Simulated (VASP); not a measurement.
**CdTe: single point with PBEsol**

Crystal: CdTe.

```
CELL_PARAMETERS angstrom
0.00000 3.25278 3.25278
3.24467 0.00811 3.24467
3.24467 3.24467 0.00811
ATOMIC_POSITIONS crystal
Cd 0.00000 0.00000 0.00000
Te 0.75000 0.75000 0.75000
```

This cell differs from its parent crystal: strain +0.0050 x Voigt [0, 0, 0, 1, 0, 0].

- Program: VASP 6.6.1
- Task: single point
- Functional: PBEsol
- Potentials or basis: VASP PAW PBE potentials, release 64 (Cd, Te)
- Cutoff: 500 eV
- k mesh: 8 × 8 × 8
- Occupations: gaussian, width 0.05 eV
- Spin: no spin polarisation

* Pressure: 0.2 GPa
* Largest force: 0.029 eV/Å
* Band gap on the k mesh: 0.64 eV

Forces on the atoms (eV/Å):
```
Cd  -0.029  0.000  0.000
Te   0.029  0.000  0.000
```

Stress tensor (GPa, compression positive):
```
 0.16  0.00  0.00
 0.00  0.16 -0.19
 0.00 -0.19  0.16
```

Levels at points of the mesh, in eV from the valence-band top:
```
           k point  band 6  band 7  band 8  band 9  band 10  band 11  band 12  band 13
(0.00, 0.00, 0.00)   -7.99   -0.02   -0.01    0.00     0.64     4.51     4.54     4.57
(0.50, 0.00, 0.00)   -7.65   -4.46   -0.78   -0.78     1.73     5.12     5.15     6.92
(0.00, 0.50, 0.00)   -7.64   -4.46   -0.79   -0.79     1.71     5.10     5.13     6.92
(0.50, 0.50, 0.00)   -7.51   -4.34   -1.88   -1.88     2.49     2.59     8.69     9.04
(0.00, 0.50, 0.50)   -7.51   -4.34   -1.90   -1.86     2.49     2.60     8.69     9.04
```

It took 110 s on 1 thread of AMD EPYC 9R45 (Zen 5), on a shared host, peak memory 0.23 GiB.

Caveat: the cell differs from its parent crystal (strain +0.0050 x Voigt [0, 0, 0, 1, 0, 0]); the PAW data sets were made with another functional, which shifts forces and pressure a little; spin-orbit coupling is left out, which moves the levels of the heavy elements.
